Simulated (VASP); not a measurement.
# Ge (P4_32_12) in VASP: relaxation of the atoms with PBE

Aim: the relaxation of the atoms of Ge with PBE.

All numbers are computed with VASP 6.6.1; they aren't measurements. Logs are shortened: lines on timing, memory, paths and dates and some standing lists are left out, and cuts for length are marked.

## 1. The cell of the first run

It takes space group P4_32_12 (No. 96, tetragonal). The conventional cell has a = 5.930 Å, b = 5.930 Å, c = 6.980 Å, α = 90.00°, β = 90.00°, γ = 90.00°. Ge (site symmetry 2) has 4 Ge at 2.44 to 2.55 Å within 3.2 Å. Ge (site symmetry 1) has 4 Ge at 2.44 to 2.55 Å within 3.2 Å.

## 2. Relaxation of the atoms, PBE

File INCAR:

```
SYSTEM = Ge
ALGO     = Normal         ! electronic algorithm
EDIFF    = 1E-6           ! SCF threshold, eV
EDIFFG   = -0.02          ! ionic threshold
ENCUT    = 520            ! plane-wave cutoff, eV
GGA      = PE             ! functional
IBRION   = 2              ! ionic algorithm
ISIF     = 2              ! what is computed and relaxed
ISMEAR   = -1             ! smearing method
KPAR     = 4            
LASPH    = .TRUE.         ! aspherical terms in the spheres
LCHARG   = .FALSE.        ! write CHGCAR
LREAL    = .FALSE.        ! projectors in reciprocal space
LWAVE    = .FALSE.        ! write WAVECAR
NELM     = 80             ! most SCF steps
NSW      = 80             ! ionic steps
PREC     = Accurate       ! precision mode
SIGMA    = 0.05           ! smearing width, eV
```

File KPOINTS:

```
k-points
0
G
  6 6 5
  0 0 0
```

File POSCAR:

```
Ge
1.0
    5.9300000000      0.0000000000      0.0000000000
    0.0000000000      5.9300000000      0.0000000000
    0.0000000000      0.0000000000      6.9800000000
Ge
12
Direct
    0.0750000000      0.0750000000      0.0000000000
    0.4250000000      0.5750000000      0.7500000000
    0.9250000000      0.9250000000      0.5000000000
    0.5750000000      0.4250000000      0.2500000000
    0.1667000000      0.3750000000      0.2500000000
    0.1250000000      0.6667000000      0.0000000000
    0.8333000000      0.6250000000      0.7500000000
    0.8750000000      0.3333000000      0.5000000000
    0.6667000000      0.1250000000      0.0000000000
    0.6250000000      0.8333000000      0.2500000000
    0.3333000000      0.8750000000      0.5000000000
    0.3750000000      0.1667000000      0.7500000000
```

Potentials or basis: VASP PAW PBE potentials, release 64 (Ge_d).

Launch:

```console
$ cat potpaw_PBE.64/Ge_d/POTCAR > POTCAR
$ mpirun -np 4 vasp_std > vasp.out
```

OUTCAR:

```text
SYSTEM = Ge
   EDIFF = 1E-6
   EDIFFG = -0.02
   ENCUT = 520
   GGA = PE
   IBRION = 2
   ISIF = 2
   ISMEAR = -1
   LASPH = .TRUE.
   LREAL = .FALSE.
   NELM = 80
   NSW = 80
   PREC = Accurate

 ion  position               nearest neighbor table
   1  0.075  0.075  0.000-   6 2.44   9 2.44   5 2.55  12 2.55
   2  0.425  0.575  0.750-   7 2.44  12 2.44  11 2.55   6 2.55
   3  0.925  0.925  0.500-   8 2.44  11 2.44  10 2.55   7 2.55
   4  0.575  0.425  0.250-   5 2.44  10 2.44   9 2.55   8 2.55
   5  0.167  0.375  0.250-   4 2.44   6 2.47   8 2.47   1 2.55
   6  0.125  0.667  0.000-   1 2.44   5 2.47   7 2.47   2 2.55
   7  0.833  0.625  0.750-   2 2.44   6 2.47   8 2.47   3 2.55
   8  0.875  0.333  0.500-   3 2.44   5 2.47   7 2.47   4 2.55
   9  0.667  0.125  0.000-   1 2.44  10 2.47  12 2.47   4 2.55
  10  0.625  0.833  0.250-   4 2.44   9 2.47  11 2.47   3 2.55
  11  0.333  0.875  0.500-   3 2.44  10 2.47  12 2.47   2 2.55
  12  0.375  0.167  0.750-   2 2.44   9 2.47  11 2.47   1 2.55

  LATTYP: Found a simple tetragonal cell.
 ALAT       =     5.9300000000
 C/A-ratio  =     1.1770657673

  Lattice vectors:

 A1 = (   5.9300000000,   0.0000000000,   0.0000000000)
 A2 = (   0.0000000000,   5.9300000000,   0.0000000000)
 A3 = (   0.0000000000,   0.0000000000,   6.9800000000)

Analysis of symmetry for initial positions (statically):
=====================================================================
 Subroutine PRICEL returns:
 Original cell was already a primitive cell.

 Routine SETGRP: Setting up the symmetry group for a
 simple tetragonal supercell.

 Subroutine GETGRP returns: Found  8 space group operations
 (whereof  2 operations were pure point group operations)
 out of a pool of 16 trial point group operations.

The static configuration has the point symmetry C_2 .
 The point group associated with its full space group is D_4 .

Analysis of symmetry for dynamics (positions and initial velocities):
=====================================================================
 Subroutine PRICEL returns:
 Original cell was already a primitive cell.

 Routine SETGRP: Setting up the symmetry group for a
 simple tetragonal supercell.

 Subroutine GETGRP returns: Found  8 space group operations
 (whereof  2 operations were pure point group operations)
 out of a pool of 16 trial point group operations.

The dynamic configuration has the point symmetry C_2 .
 The point group associated with its full space group is D_4 .

 Subroutine INISYM returns: Found  8 space group operations
 (whereof  2 operations are pure point group operations),
 and found     1 'primitive' translations

----------------------------------------------------------------------------------------

                                     Primitive cell

  volume of cell :     245.4510

  direct lattice vectors                    reciprocal lattice vectors
     5.930000000  0.000000000  0.000000000     0.168634064  0.000000000  0.000000000
     0.000000000  5.930000000  0.000000000     0.000000000  0.168634064  0.000000000
     0.000000000  0.000000000  6.980000000     0.000000000  0.000000000  0.143266476

  length of vectors
     5.930000000  5.930000000  6.980000000     0.168634064  0.168634064  0.143266476

  position of ions in fractional coordinates (direct lattice)
     0.075000000  0.075000000  0.000000000
     0.425000000  0.575000000  0.750000000
     0.925000000  0.925000000  0.500000000
     0.575000000  0.425000000  0.250000000
     0.166700000  0.375000000  0.250000000
     0.125000000  0.666700000  0.000000000
     0.833300000  0.625000000  0.750000000
     0.875000000  0.333300000  0.500000000
     0.666700000  0.125000000  0.000000000
     0.625000000  0.833300000  0.250000000
     0.333300000  0.875000000  0.500000000
     0.375000000  0.166700000  0.750000000

  ion indices of the primitive-cell ions
   primitive index   ion index
                 1           1
                 2           2
                 3           3
                 4           4
                 5           5
                 6           6
                 7           7
                 8           8
                 9           9
                10          10
                11          11
                12          12

----------------------------------------------------------------------------------------

 KPOINTS: k-points

Automatic generation of k-mesh.
 Grid dimensions read from file:
 generate k-points for:    6    6    5

 Generating k-lattice:

  Cartesian coordinates                     Fractional coordinates (reciprocal lattice)
     0.028105677  0.000000000  0.000000000     0.166666667  0.000000000  0.000000000
     0.000000000  0.028105677  0.000000000     0.000000000  0.166666667  0.000000000
     0.000000000  0.000000000  0.028653295     0.000000000  0.000000000  0.200000000

  Length of vectors
     0.028105677  0.028105677  0.028653295

  Shift w.r.t. Gamma in fractional coordinates (k-lattice)
     0.000000000  0.000000000  0.000000000

 Subroutine IBZKPT returns following result:
 ===========================================

 Found     30 irreducible k-points:

 Following reciprocal coordinates:
            Coordinates               Weight
  0.000000  0.000000  0.000000      1.000000
  0.166667  0.000000  0.000000      4.000000
  0.333333  0.000000  0.000000      4.000000
  0.500000  0.000000  0.000000      2.000000
  0.166667  0.166667  0.000000      4.000000
  0.333333  0.166667  0.000000      8.000000
[... 16 lines left out ...]
  0.333333  0.000000  0.400000      8.000000
  0.500000  0.000000  0.400000      4.000000
 [... further k-points ...]
   k-points           NKPTS =     30   k-points in BZ     NKDIM =     30   number of bands    NBANDS=    100
   number of dos      NEDOS =    301   number of ions     NIONS =     12
   total plane-waves  NPLWV = 124416
   dimension x,y,z NGX =    48 NGY =   48 NGZ =   54
   dimension x,y,z NGXF=    96 NGYF=   96 NGZF=  108
   ions per type =              12
   NGX,Y,Z   is equivalent  to a cutoff of  13.46, 13.46, 12.86 a.u.
   NGXF,Y,Z  is equivalent  to a cutoff of  26.91, 26.91, 25.72 a.u.
 SYSTEM =  Ge
   PREC   = accura    normal or accurate (medium, high low for compatibility)
   ISTART =      0    job   : 0-new  1-cont  2-samecut
   ICHARG =      2    charge: 1-file 2-atom 10-const
   ISPIN  =      1    spin polarized calculation?
   LNONCOLLINEAR =      F non collinear calculations
   LSORBIT =      F    spin-orbit coupling
   LASPH  =      T    aspherical Exc in radial PAW
   ENCUT  =  520.0 eV  38.22 Ry    6.18 a.u.  11.03 11.03 12.98*2*pi/ulx,y,z
   NELM   =     80;   NELMIN=  2; NELMDL= -5     # of ELM steps
   EDIFF  = 0.1E-05   stopping-criterion for ELM
   LREAL  =      F    real-space projection
   EDIFFG = -.2E-01   stopping-criterion for IOM
   NSW    =     80    number of steps for IOM
   IBRION =      2    ionic relax: 0-MD 1-quasi-New 2-CG
   NFREE  =      1    steps in history (QN), initial steepest desc. (CG)
   ISIF   =      2    stress and relaxation
   ISYM   =      2    0-nonsym 1-usesym 2-fastsym
   POTIM  = 0.5000    time-step for ionic-motion
   TEBEG  =    0.0;   TEEND  =   0.0 temperature during run
   PSTRESS=    0.0 pullay stress
   NELECT =     168.0000    total number of electrons
   NUPDOWN=      -1.0000    fix difference up-down
   EMIN   =  10.00;   EMAX   =-10.00  energy-range for DOS
   EFERMI =   0.00;   METHOD = LEGACY
   ISMEAR =    -1;   SIGMA  =   0.05  broadening in eV -4-tet -1-fermi 0-gaus
   EFERMI_NEDOS =   21; number of points for ismear=-14 and -15
   IALGO  =     38    algorithm
   IMIX   =      4    mixing-type and parameters
     AMIX     =   0.40;   BMIX     =  1.00
     AMIX_MAG =   1.60;   BMIX_MAG =  1.00
  volume/ion in A,a.u.               =      20.45       138.03
  Fermi-wavevector in a.u.,A,eV,Ry     =   1.442745  2.726393 28.320716  2.081514
  Thomas-Fermi vector in A             =   2.561231
   LORBIT       =      0    0 simple, 1 ext, 2 COOP (PROOUT), +10 PAW based schemes
   GGA     = PE    functional components
   LHFCALC =     F    Hartree Fock is set to
   AEXX    =    0.0000 exact exchange contribution
   IVDW    =     0    specifies the selected vdW correction
   LEPSILON=     F    determine dielectric tensor
   LRPA    =     F    only Hartree local field effects (RPA)
 conjugate gradient relaxation of ions
 non-spin polarized calculation
  energy-cutoff  :      520.00
  volume of cell :      245.45
 maximum number of plane-waves:      6640
 NGX is ok and might be reduce to    48

--------------------------------------- Ionic step        1  -------------------------------------------

 number of electron     168.0000152 magnetization

 Free energy of the ion-electron system (eV)
  ---------------------------------------------------
  ext. energy  EPLUGINS =         0.00000000
  ---------------------------------------------------
  free energy    TOTEN  =       -52.17053807 eV

  energy without entropy =      -52.17018846  energy(sigma->0) =      -52.17036326

------------------------ aborting loop because EDIFF is reached ----------------------------------------

  FORCE on cell =-STRESS in cart. coord.  units (eV):
  Direction    XX          YY          ZZ          XY          YZ          ZX
  --------------------------------------------------------------------------------------
  -------------------------------------------------------------------------------------
  Total        6.6489777      6.6489777      4.9309344      0.0000000     -0.0000000      0.0000000
  in kB       43.4010916     43.4010916     32.1865922      0.0000000     -0.0000000      0.0000000
  external PRESSURE =      39.6629251 kB  Pullay stress =       0.0000000 kB
[... 119 lines left out ...]
  FREE ENERGIE OF THE ION-ELECTRON SYSTEM (eV)
  ---------------------------------------------------
  free  energy   TOTEN  =       -52.3129260632 eV

  energy  without entropy=      -52.3126237720  energy(sigma->0) =      -52.31277492

[... ionic steps 4 to 7 ...]

--------------------------------------- Ionic step        8  -------------------------------------------

 number of electron     168.0000006 magnetization

------------------------ aborting loop because EDIFF is reached ----------------------------------------
[... 87 lines left out ...]
--------------------------------------- Ionic step       10  -------------------------------------------

 number of electron     167.9999999 magnetization

 Free energy of the ion-electron system (eV)
  ---------------------------------------------------
  ext. energy  EPLUGINS =         0.00000000
  ---------------------------------------------------
  free energy    TOTEN  =       -52.39467775 eV

  energy without entropy =      -52.39430858  energy(sigma->0) =      -52.39449316

 E-fermi :   5.6096     XC(G=0): -10.6562

 val. band max:        5.3527112226   @ k =   0.3333   0.3333   0.0000
 cond. band min:       5.8252071156   @ k =   0.3333   0.3333   0.0000
 fundamental gap:      0.4724958930
 Fermi energy:         5.6095657548

 k-point     1 :       0.0000    0.0000    0.0000
  band No.  band energies     occupation
      1     -19.0117      2.00000
      2     -18.9861      2.00000
      3     -18.9861      2.00000
      4     -18.9703      2.00000
      5     -18.9703      2.00000
      6     -18.9703      2.00000
[... 2365 lines left out ...]
     95       9.9700      0.00000
     96       9.9700      0.00000

 [... further k-points ...]

 [bands above 96 left out]

------------------------ aborting loop because EDIFF is reached ----------------------------------------

  FORCE on cell =-STRESS in cart. coord.  units (eV):
  Direction    XX          YY          ZZ          XY          YZ          ZX
  --------------------------------------------------------------------------------------
  -------------------------------------------------------------------------------------
  Total        4.7823298      4.7823298      4.1297673      0.0000000     -0.0000000      0.0000000
  in kB       31.2165784     31.2165784     26.9569871      0.0000000     -0.0000000      0.0000000
  external PRESSURE =      29.7967146 kB  Pullay stress =       0.0000000 kB
[... 27 lines left out ...]
  FREE ENERGIE OF THE ION-ELECTRON SYSTEM (eV)
  ---------------------------------------------------
  free  energy   TOTEN  =       -52.3946777487 eV

  energy  without entropy=      -52.3943085763  energy(sigma->0) =      -52.39449316

 reached required accuracy - stopping structural energy minimisation
```

It took 14 min on 4 MPI ranks of AMD EPYC 9R45 (Zen 5), shared host; peak memory 0.67 GiB.

What came out:

```
Free energy                  : -52.3947 eV
Energy gained by relaxing    : 18.7 meV/atom
Ionic steps                  : 10
Pressure after relaxing      : 3.0 GPa
Largest force after relaxing : 0.013 eV/Å
Band gap on the k mesh       : 0.47 eV
```

Forces in eV/Å, atoms in the order of the input:
```
Ge   0.000  0.000  0.000
Ge   0.000  0.000  0.000
Ge   0.000  0.000  0.000
Ge   0.000  0.000  0.000
Ge   0.010  0.008  0.002
Ge  -0.008  0.010  0.002
Ge  -0.010 -0.008  0.002
Ge   0.008 -0.010  0.002
Ge   0.010 -0.008 -0.002
Ge  -0.008 -0.010 -0.002
Ge  -0.010  0.008 -0.002
Ge   0.008  0.010 -0.002
```

Step by step:
```csv
step,energy change (eV),largest force (eV/Å),pressure (GPa)
1,0.0000,0.9060,3.97
2,-0.1353,0.2311,3.87
3,-0.1424,0.2651,3.86
4,-0.1665,0.1845,3.80
5,-0.1857,0.1703,3.68
6,-0.2012,0.1209,3.48
7,-0.2217,0.1067,2.99
8,-0.2227,0.0673,2.94
9,-0.2237,0.0283,2.95
10,-0.2241,0.0128,2.98
```

Final structure:
```xyz
12
Lattice="5.9300 0.0000 0.0000 0.0000 5.9300 0.0000 0.0000 0.0000 6.9800" Properties=species:S:1:pos:R:3 pbc="T T T"
Ge    0.5309    0.5309    0.0000
Ge    2.4341    3.4959    5.2350
Ge    5.3991    5.3991    3.4900
Ge    3.4959    2.4341    1.7450
Ge    1.0197    2.1853    1.8104
Ge    0.7797    3.9847    0.0654
Ge    4.9103    3.7447    5.3004
Ge    5.1503    1.9453    3.5554
Ge    3.9847    0.7797    6.9146
Ge    3.7447    4.9103    1.6796
Ge    1.9453    5.1503    3.4246
Ge    2.1853    1.0197    5.1696
```

Levels at points of the mesh, in eV from the valence-band top:
| k point | band 80 | band 81 | band 82 | band 83 | band 84 | band 85 | band 86 | band 87 | band 88 | band 89 |
| --- | --- | --- | --- | --- | --- | --- | --- | --- | --- | --- |
| (0.00, 0.00, 0.00) | -1.72 | -1.05 | -1.00 | -1.00 | -0.25 | 1.42 | 1.69 | 1.69 | 2.54 | 3.20 |
| (0.50, 0.00, 0.00) | -1.81 | -0.57 | -0.57 | -0.07 | -0.07 | 1.18 | 1.18 | 2.23 | 2.23 | 2.53 |
| (0.50, 0.50, 0.00) | -1.09 | -0.32 | -0.32 | -0.10 | -0.10 | 1.15 | 1.15 | 1.58 | 1.58 | 1.87 |
